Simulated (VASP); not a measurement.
# Zn (P6_3/mmc) in VASP: a series of runs, part 2 of 2

VASP 6.6.1. Earlier steps stand in the parts before.

### 3 Single point, PBE (13.38 Å³/atom)

This run uses another cell than the first one, of 13.38 Å³/atom.

File INCAR:

```
PREC     = Accurate       # precision mode
ENCUT    = 520            # plane-wave cutoff, eV
EDIFF    = 1E-6           # SCF threshold, eV
ISMEAR   = -1             # smearing method
SIGMA    = 0.1            # smearing width, eV
LREAL    = False          # projectors in reciprocal space
LASPH    = True           # aspherical terms in the spheres
NELM     = 80             # most SCF steps
ALGO     = Normal         # electronic algorithm
ISIF     = 2              # what is computed and relaxed
LWAVE    = False          # write WAVECAR
LCHARG   = False          # write CHGCAR
GGA      = PE             # functional
NBANDS   = 32             # bands
```

File KPOINTS:

```
regular mesh
0
Gamma
  18 18 5
```

File POSCAR:

```
Zn
1.0
    2.5472293277      0.0000000000      0.0000000000
   -1.2736146638      2.2059653071      0.0000000000
    0.0000000000      0.0000000000      9.5255429334
Zn
4
Direct
    1.0000000000      1.0000000000      1.0000000000
    1.0000000000      1.0000000000      0.5000000000
    0.3333333333      0.6666666667      0.2500000000
    0.6666666667      0.3333333333      0.7500000000
```

Potentials or basis: VASP PAW PBE potentials, release 64 (Zn).

Started as:

```
cat potpaw_PBE.64/Zn/POTCAR > POTCAR
mpirun -np 1 vasp_std > vasp.out
```

OUTCAR:

```text
PREC = Accurate
   ENCUT = 520
   EDIFF = 1E-6
   ISMEAR = -1
   LREAL = False
   LASPH = True
   NELM = 80
   ISIF = 2
   GGA = PE

 ion  position               nearest neighbor table
   1  0.000  0.000  0.000-   3 2.80   4 2.80   4 2.80   3 2.80   4 2.80   3 2.80
   2  0.000  0.000  0.500-   3 2.80   4 2.80   4 2.80   3 2.80   4 2.80   3 2.80
   3  0.333  0.667  0.250-   1 2.80   2 2.80   1 2.80   2 2.80   1 2.80   2 2.80
   4  0.667  0.333  0.750-   1 2.80   2 2.80   1 2.80   2 2.80   1 2.80   2 2.80

  LATTYP: Found a hexagonal cell.
 ALAT       =     2.5472293277
 C/A-ratio  =     3.7395702184

  Lattice vectors:

 A1 = (   2.5472293277,   0.0000000000,   0.0000000000)
 A2 = (  -1.2736146638,   2.2059653071,   0.0000000000)
 A3 = (   0.0000000000,   0.0000000000,   9.5255429334)

Analysis of symmetry for initial positions (statically):
=====================================================================
 Subroutine PRICEL returns:
 Original cell was already a primitive cell.

 Routine SETGRP: Setting up the symmetry group for a
 hexagonal supercell.

 Subroutine GETGRP returns: Found 24 space group operations
 (whereof 12 operations were pure point group operations)
 out of a pool of 24 trial point group operations.

The static configuration has the point symmetry D_3d.
 The point group associated with its full space group is D_6h.

Analysis of symmetry for dynamics (positions and initial velocities):
=====================================================================
 Subroutine PRICEL returns:
 Original cell was already a primitive cell.

 Routine SETGRP: Setting up the symmetry group for a
 hexagonal supercell.

 Subroutine GETGRP returns: Found 24 space group operations
 (whereof 12 operations were pure point group operations)
 out of a pool of 24 trial point group operations.

The dynamic configuration has the point symmetry D_3d.
 The point group associated with its full space group is D_6h.

 Subroutine INISYM returns: Found 24 space group operations
 (whereof 12 operations are pure point group operations),
 and found     1 'primitive' translations

----------------------------------------------------------------------------------------

                                     Primitive cell

  volume of cell :      53.5250

  direct lattice vectors                    reciprocal lattice vectors
     2.547229328  0.000000000  0.000000000     0.392583420  0.226658143  0.000000000
    -1.273614664  2.205965307  0.000000000     0.000000000  0.453316286  0.000000000
     0.000000000  0.000000000  9.525542933     0.000000000  0.000000000  0.104980893

  length of vectors
     2.547229328  2.547229328  9.525542933     0.453316286  0.453316286  0.104980893

  position of ions in fractional coordinates (direct lattice)
     0.000000000  0.000000000  0.000000000
     0.000000000  0.000000000  0.500000000
     0.333333333  0.666666667  0.250000000
     0.666666667  0.333333333  0.750000000

  ion indices of the primitive-cell ions
   primitive index   ion index
                 1           1
                 2           2
                 3           3
                 4           4

----------------------------------------------------------------------------------------

 KPOINTS: regular mesh

Automatic generation of k-mesh.
 Grid dimensions read from file:
 generate k-points for:   18   18    5

 Generating k-lattice:

  Cartesian coordinates                     Fractional coordinates (reciprocal lattice)
     0.021810190  0.012592119  0.000000000     0.055555556  0.000000000  0.000000000
     0.000000000  0.025184238  0.000000000     0.000000000  0.055555556  0.000000000
     0.000000000  0.000000000  0.020996179     0.000000000  0.000000000  0.200000000

  Length of vectors
     0.025184238  0.025184238  0.020996179

  Shift w.r.t. Gamma in fractional coordinates (k-lattice)
     0.000000000  0.000000000  0.000000000

 Subroutine IBZKPT returns following result:
 ===========================================

 Found    111 irreducible k-points:

 Following reciprocal coordinates:
            Coordinates               Weight
  0.000000  0.000000  0.000000      1.000000
  0.055556  0.000000  0.000000      6.000000
  0.111111  0.000000  0.000000      6.000000
  0.166667  0.000000  0.000000      6.000000
  0.222222  0.000000  0.000000      6.000000
  0.277778  0.000000  0.000000      6.000000
[... 16 lines left out ...]
  0.333333  0.111111  0.000000     12.000000
  0.388889  0.111111  0.000000     12.000000
 [... further k-points ...]
   k-points           NKPTS =    111   k-points in BZ     NKDIM =    111   number of bands    NBANDS=     32
   number of dos      NEDOS =    301   number of ions     NIONS =      4
   total plane-waves  NPLWV =  28800
   dimension x,y,z NGX =    20 NGY =   20 NGZ =   72
   dimension x,y,z NGXF=    40 NGYF=   40 NGZF=  144
   ions per type =               4
   NGX,Y,Z   is equivalent  to a cutoff of  13.05, 13.05, 12.57 a.u.
   NGXF,Y,Z  is equivalent  to a cutoff of  26.11, 26.11, 25.13 a.u.
 SYSTEM =  unknown system
   PREC   = accura    normal or accurate (medium, high low for compatibility)
   ISTART =      0    job   : 0-new  1-cont  2-samecut
   ICHARG =      2    charge: 1-file 2-atom 10-const
   ISPIN  =      1    spin polarized calculation?
   LNONCOLLINEAR =      F non collinear calculations
   LSORBIT =      F    spin-orbit coupling
   LASPH  =      T    aspherical Exc in radial PAW
   ENCUT  =  520.0 eV  38.22 Ry    6.18 a.u.   4.74  4.74 17.71*2*pi/ulx,y,z
   NELM   =     80;   NELMIN=  2; NELMDL= -5     # of ELM steps
   EDIFF  = 0.1E-05   stopping-criterion for ELM
   LREAL  =      F    real-space projection
[... 7 lines left out ...]
   TEBEG  =    0.0;   TEEND  =   0.0 temperature during run
   PSTRESS=    0.0 pullay stress
   NELECT =      48.0000    total number of electrons
   NUPDOWN=      -1.0000    fix difference up-down
   EMIN   =  10.00;   EMAX   =-10.00  energy-range for DOS
   EFERMI =   0.00;   METHOD = LEGACY
   ISMEAR =    -1;   SIGMA  =   0.10  broadening in eV -4-tet -1-fermi 0-gaus
   EFERMI_NEDOS =   21; number of points for ismear=-14 and -15
   IALGO  =     38    algorithm
   IMIX   =      4    mixing-type and parameters
     AMIX     =   0.40;   BMIX     =  1.00
     AMIX_MAG =   1.60;   BMIX_MAG =  1.00
  volume/ion in A,a.u.               =      13.38        90.30
  Fermi-wavevector in a.u.,A,eV,Ry     =   1.578713  2.983334 33.910258  2.492334
  Thomas-Fermi vector in A             =   2.679202
   LORBIT       =      0    0 simple, 1 ext, 2 COOP (PROOUT), +10 PAW based schemes
   GGA     = PE    functional components
   LHFCALC =     F    Hartree Fock is set to
   AEXX    =    0.0000 exact exchange contribution
   IVDW    =     0    specifies the selected vdW correction
   LEPSILON=     F    determine dielectric tensor
   LRPA    =     F    only Hartree local field effects (RPA)
 non-spin polarized calculation
  energy-cutoff  :      520.00
  volume of cell :       53.52
 maximum number of plane-waves:      1463
 NGX is ok and might be reduce to    20

 number of electron      48.0000040 magnetization

 Free energy of the ion-electron system (eV)
  ---------------------------------------------------
  ext. energy  EPLUGINS =         0.00000000
  ---------------------------------------------------
  free energy    TOTEN  =        -4.13256001 eV

  energy without entropy =       -4.11314890  energy(sigma->0) =       -4.12285445

 E-fermi :   4.1355     XC(G=0): -12.2359

 val. band max:        4.0454345484   @ k =   0.2778   0.2778   0.4000
 cond. band min:       4.1622264241   @ k =   0.1111   0.0556   0.4000
 fundamental gap:      0.1167918756
 Fermi energy:         4.1354874377

 k-point     1 :       0.0000    0.0000    0.0000
  band No.  band energies     occupation
      1      -7.3899      2.00000
      2      -5.9665      2.00000
      3      -5.9601      2.00000
      4      -5.1871      2.00000
      5      -4.2748      2.00000
      6      -4.0370      2.00000
[... 24 lines left out ...]
     31      23.5478      0.00000
     32      24.3326      0.00000
[... 774 lines left out ...]
      2      -4.8023      2.00000
      3      -4.7798      2.00000
      4      -4.6616      2.00000
      5      -4.5669      2.00000
      6      -4.3949      2.00000
[... 24 lines left out ...]
     31      12.2328      0.00000
     32      13.9793      0.00000

 [... further k-points ...]

------------------------ aborting loop because EDIFF is reached ----------------------------------------

  FORCE on cell =-STRESS in cart. coord.  units (eV):
  Direction    XX          YY          ZZ          XY          YZ          ZX
  --------------------------------------------------------------------------------------
  -------------------------------------------------------------------------------------
  Total        4.8218860      4.8218860      4.0396033      0.0000000     -0.0000000     -0.0000000
  in kB      144.3348012    144.3348012    120.9185253      0.0000000     -0.0000000     -0.0000000
  external PRESSURE =     136.5293759 kB  Pullay stress =       0.0000000 kB

 VOLUME and BASIS-vectors are now :
 -----------------------------------------------------------------------------
  energy-cutoff  :      520.00
  volume of cell :       53.52
      direct lattice vectors                 reciprocal lattice vectors
     2.547229328  0.000000000  0.000000000     0.392583420  0.226658143  0.000000000
    -1.273614664  2.205965307  0.000000000     0.000000000  0.453316286  0.000000000
     0.000000000  0.000000000  9.525542933     0.000000000  0.000000000  0.104980893

 POSITION                                       TOTAL-FORCE (eV/Angst)
 -----------------------------------------------------------------------------------
      0.00000      0.00000      0.00000        -0.000000      0.000000     -0.000000
      0.00000      0.00000      4.76277        -0.000000      0.000000     -0.000000
     -0.00000      1.47064      2.38139         0.000000     -0.000000      0.000000
      1.27361      0.73532      7.14416         0.000000      0.000000      0.000000
 -----------------------------------------------------------------------------------
    total drift:                                0.000000     -0.000000      0.000000

  FREE ENERGIE OF THE ION-ELECTRON SYSTEM (eV)
  ---------------------------------------------------
  free  energy   TOTEN  =        -4.1325600065 eV

  energy  without entropy=       -4.1131488968  energy(sigma->0) =       -4.12285445
```

Wall time 4.5 min (1 thread of AMD EPYC 9755, shared host); peak memory 0.23 GiB.

What came out:

```
Free energy            : -4.1326 eV
Pressure               : 13.7 GPa
Band gap on the k mesh : zero (bands 24 and 25 overlap by 4.83 eV)
```

Caveat: the cell stands under pressure.

### 4 Single point, PBE (13.99 Å³/atom)

This run uses another cell than the first one, of 13.99 Å³/atom.

File INCAR:

```
  PREC = Accurate
  ENCUT = 520
  EDIFF = 1E-6
  ISMEAR = -1
  SIGMA = 0.1
  LREAL = False
  LASPH = True
  NELM = 80
  ALGO = Normal
  ISIF = 2
  LWAVE = False
  LCHARG = False
  GGA = PE
  NBANDS = 32
```

KPOINTS is that of step 3.

File POSCAR:

```
Zn
1.0
    2.5852532818      0.0000000000      0.0000000000
   -1.2926266409      2.2388950173      0.0000000000
    0.0000000000      0.0000000000      9.6677361796
Zn
4
Direct
    1.0000000000      1.0000000000      1.0000000000
    1.0000000000      1.0000000000      0.5000000000
    0.3333333333      0.6666666667      0.2500000000
    0.6666666667      0.3333333333      0.7500000000
```

Potentials or basis: VASP PAW PBE potentials, release 64 (Zn).

Started as:

```
cat potpaw_PBE.64/Zn/POTCAR > POTCAR
mpirun -np 1 vasp_std > vasp.out
```

OUTCAR:

```text
PREC = Accurate
   ENCUT = 520
   EDIFF = 1E-6
   ISMEAR = -1
   LREAL = False
   LASPH = True
   NELM = 80
   ISIF = 2
   GGA = PE

 ion  position               nearest neighbor table
   1  0.000  0.000  0.000-   3 2.84   4 2.84   4 2.84   3 2.84   4 2.84   3 2.84
   2  0.000  0.000  0.500-   3 2.84   4 2.84   4 2.84   3 2.84   4 2.84   3 2.84
   3  0.333  0.667  0.250-   1 2.84   2 2.84   1 2.84   2 2.84   1 2.84   2 2.84
   4  0.667  0.333  0.750-   1 2.84   2 2.84   1 2.84   2 2.84   1 2.84   2 2.84

  LATTYP: Found a hexagonal cell.
[... 1042 lines left out ...]
  --------------------------------------------------------------------------------------
  -------------------------------------------------------------------------------------
  Total        2.8645872      2.8645872      2.7267497      0.0000000      0.0000000      0.0000000
  in kB       82.0183478     82.0183478     78.0718093      0.0000000      0.0000000      0.0000000
  external PRESSURE =      80.7028350 kB  Pullay stress =       0.0000000 kB

 VOLUME and BASIS-vectors are now :
 -----------------------------------------------------------------------------
  energy-cutoff  :      520.00
  volume of cell :       55.96
      direct lattice vectors                 reciprocal lattice vectors
     2.585253282  0.000000000  0.000000000     0.386809295  0.223324451  0.000000000
    -1.292626641  2.238895017  0.000000000     0.000000000  0.446648901  0.000000000
     0.000000000  0.000000000  9.667736180     0.000000000  0.000000000  0.103436832

 POSITION                                       TOTAL-FORCE (eV/Angst)
 -----------------------------------------------------------------------------------
      0.00000      0.00000      0.00000        -0.000000      0.000000     -0.000000
      0.00000      0.00000      4.83387        -0.000000      0.000000     -0.000000
     -0.00000      1.49260      2.41693         0.000000      0.000000     -0.000000
      1.29263      0.74630      7.25080        -0.000000     -0.000000      0.000000
 -----------------------------------------------------------------------------------
    total drift:                                0.000000     -0.000000      0.000000

  FREE ENERGIE OF THE ION-ELECTRON SYSTEM (eV)
  ---------------------------------------------------
  free  energy   TOTEN  =        -4.2954866095 eV

  energy  without entropy=       -4.2738722466  energy(sigma->0) =       -4.28467943
```

OSZICAR:

```text
N       E                     dE             d eps       ncg     rms          rms(c)
DAV:   1     0.295243066096E+03    0.29524E+03   -0.23462E+04  7304   0.246E+03
DAV:   2     0.145094370678E+02   -0.28073E+03   -0.26628E+03  7120   0.407E+02
DAV:   3    -0.457704434514E+01   -0.19086E+02   -0.18923E+02  8080   0.117E+02
DAV:   4    -0.480699001878E+01   -0.22995E+00   -0.22989E+00  7768   0.141E+01
DAV:   5    -0.480735930258E+01   -0.36928E-03   -0.36928E-03  8392   0.495E-01    0.684E+00
DAV:   6    -0.433018844838E+01    0.47717E+00   -0.21271E+00  8224   0.244E+01    0.491E+00
DAV:   7    -0.430660545303E+01    0.23583E-01   -0.79452E-02  8264   0.397E+00    0.249E+00
DAV:   8    -0.429553799814E+01    0.11067E-01   -0.51387E-03  9760   0.191E+00    0.108E-01
DAV:   9    -0.429546749377E+01    0.70504E-04   -0.10472E-03  9872   0.988E-01    0.468E-02
DAV:  10    -0.429548815587E+01   -0.20662E-04   -0.28249E-04  9552   0.365E-01    0.244E-02
DAV:  11    -0.429548663755E+01    0.15183E-05   -0.12739E-04  8176   0.337E-01    0.949E-03
DAV:  12    -0.429548668341E+01   -0.45858E-07   -0.12230E-05  7960   0.806E-02    0.255E-03
DAV:  13    -0.429548660953E+01    0.73876E-07   -0.22078E-06  5512   0.320E-02
   1 F= -.42954866E+01 E0= -.42846794E+01  d E =-.216144E-01
```

stdout:

```text
POSCAR found type information on POSCAR Zn
 POSCAR found :  1 types and       4 ions
 scaLAPACK will be used
 LDA part: xc-table for (Slater+PW92), standard interpolation
 POSCAR, INCAR and KPOINTS ok, starting setup
 FFT: planning ... GRIDC
 FFT: planning ... GRID_SOFT
 FFT: planning ... GRID
 WAVECAR not read
 entering main loop
```

Wall time 4.4 min (1 thread of AMD EPYC 9755, shared host); peak memory 0.23 GiB.

Results:

* Free energy: -4.2955 eV
* Pressure: 8.1 GPa
* Band gap on the k mesh: zero (bands 24 and 25 overlap by 4.84 eV)

Stress tensor (GPa, compression positive):
```
8.20 0.00 0.00
0.00 8.20 0.00
0.00 0.00 7.81
```

Levels at points of the mesh, in eV from the Fermi level:
```
           k point  band 20  band 21  band 22  band 23  band 24  band 25  band 26  band 27  band 28  band 29
(0.00, 0.00, 0.00)    -7.39    -7.39    -7.27    -7.27    -4.15    -3.10     4.67     4.68    14.09    17.92
(0.50, 0.00, 0.00)    -7.04    -3.08    -2.56    -2.14    -1.78     0.09     0.18     3.20     4.09     4.15
```

Caveat: the cell stands under pressure.

### 5 Single point, PBE (14.60 Å³/atom)

This run uses another cell than the first one, of 14.60 Å³/atom.

File INCAR:

```
SYSTEM = Zn
PREC = Accurate
ENCUT = 520
EDIFF = 1E-7
ISMEAR = -1
SIGMA = 0.1
LREAL = .FALSE.
LASPH = .TRUE.
NELM = 60
ALGO = Normal
ISIF = 2
LWAVE = .FALSE.
LCHARG = .FALSE.
GGA = PE
NBANDS = 32
```

File KPOINTS:

```
Automatic mesh
0
G
  18 18 5
  0 0 0
```

File POSCAR:

```
Zn
1.0
    2.6221904619      0.0000000000      0.0000000000
   -1.3110952309      2.2708835536      0.0000000000
    0.0000000000      0.0000000000      9.8058653584
Zn
4
Direct
    1.0000000000      1.0000000000      1.0000000000
    1.0000000000      1.0000000000      0.5000000000
    0.3333333333      0.6666666667      0.2500000000
    0.6666666667      0.3333333333      0.7500000000
```

Started as:

```
cat potpaw_PBE.64/Zn/POTCAR > POTCAR
mpirun -np 1 vasp_std > vasp.out
```

Wall time 5.6 min (1 thread of AMD EPYC 9755, shared host); peak memory 0.23 GiB.

Results (log left out):

| Item | Value |
| --- | --- |
| Free energy | -4.3837 eV |
| Pressure | 3.7 GPa |
| Band gap on the k mesh | zero (bands 24 and 25 overlap by 4.85 eV) |

Stress tensor (GPa, compression positive):
```
3.38 0.00 0.00
0.00 3.38 0.00
0.00 0.00 4.43
```

Levels at points of the mesh, in eV from the Fermi level:
```csv
k point,band 22,band 23,band 24,band 25,band 26,band 27
"(0.00, 0.00, 0.00)",-7.19,-7.19,-3.92,-3.13,4.54,4.54
"(0.50, 0.00, 0.00)",-2.48,-2.00,-1.70,0.01,0.09,3.05
```

Caveat: the cell stands under pressure.

### 6 Single point, PBE

File INCAR:

```
ALGO = Normal
EDIFF = 1E-7
ENCUT = 520
GGA = PE
ISIF = 2
ISMEAR = -1
LASPH = T
LCHARG = T
LELF = T
LREAL = F
LVHAR = T
LWAVE = F
NBANDS = 32
NELM = 60
PREC = Accurate
SIGMA = 0.1
```

File KPOINTS:

```
k-points
0
Gamma
  18 18 5
```

File POSCAR:

```
Zn
1.0
    2.6581153434      0.0000000000      0.0000000000
   -1.3290576717      2.3019954136      0.0000000000
    0.0000000000      0.0000000000      9.9402089752
Zn
4
Direct
    1.0000000000      1.0000000000      1.0000000000
    1.0000000000      1.0000000000      0.5000000000
    0.3333333333      0.6666666667      0.2500000000
    0.6666666667      0.3333333333      0.7500000000
```

Potentials or basis: VASP PAW PBE potentials, release 64 (Zn).

Started as:

```
cat potpaw_PBE.64/Zn/POTCAR > POTCAR
mpirun -np 1 vasp_std > vasp.out
```

Run time: 5.5 min. Hardware: 1 thread of AMD EPYC 9755, shared host; peak memory 0.24 GiB.

Results (log left out):

```
Free energy            : -4.4141 eV
Pressure               : 0.4 GPa
Band gap on the k mesh : zero (bands 24 and 25 overlap by 4.85 eV)
```

Stress tensor (GPa, compression positive):
```
-0.29  0.00  0.00
 0.00 -0.29  0.00
 0.00  0.00  1.76
```

Levels at points of the mesh, in eV from the Fermi level:
```csv
k point,band 20,band 21,band 22,band 23,band 24,band 25,band 26,band 27,band 28,band 29
"(0.00, 0.00, 0.00)",-7.22,-7.22,-7.12,-7.12,-3.70,-3.15,4.42,4.42,13.35,17.05
"(0.50, 0.00, 0.00)",-6.92,-2.79,-2.41,-1.86,-1.62,-0.06,0.00,2.92,3.69,3.99
```

### 7 Overview

```tsv
cell	k mesh	gap on the mesh (eV)	pressure (GPa)
a = 2.658, b = 2.658, c = 9.940 Å, angles 90.0, 90.0, 120.0°, 4 atoms	13 × 13 × 4	none	0.3
a = 2.547, b = 2.547, c = 9.526 Å, angles 90.0, 90.0, 120.0°, 4 atoms	18 × 18 × 5	none	13.7
a = 2.585, b = 2.585, c = 9.668 Å, angles 90.0, 90.0, 120.0°, 4 atoms	18 × 18 × 5	none	8.1
a = 2.622, b = 2.622, c = 9.806 Å, angles 90.0, 90.0, 120.0°, 4 atoms	18 × 18 × 5	none	3.7
a = 2.658, b = 2.658, c = 9.940 Å, angles 90.0, 90.0, 120.0°, 4 atoms	18 × 18 × 5	none	0.4
```

Alike in all rows: task single point; level PBE; potentials or basis VASP PAW PBE potentials, release 64 (Zn); no spin polarisation; cutoff (eV) 520; smearing fermi-dirac 0.1 eV.

Caveats: the cell stands under pressure (at least some runs).

Total energies depend on the potentials used, so only differences within one code and one set of settings carry meaning.

The gap in the log of VASP goes by the Fermi energy; the results here count the filled bands.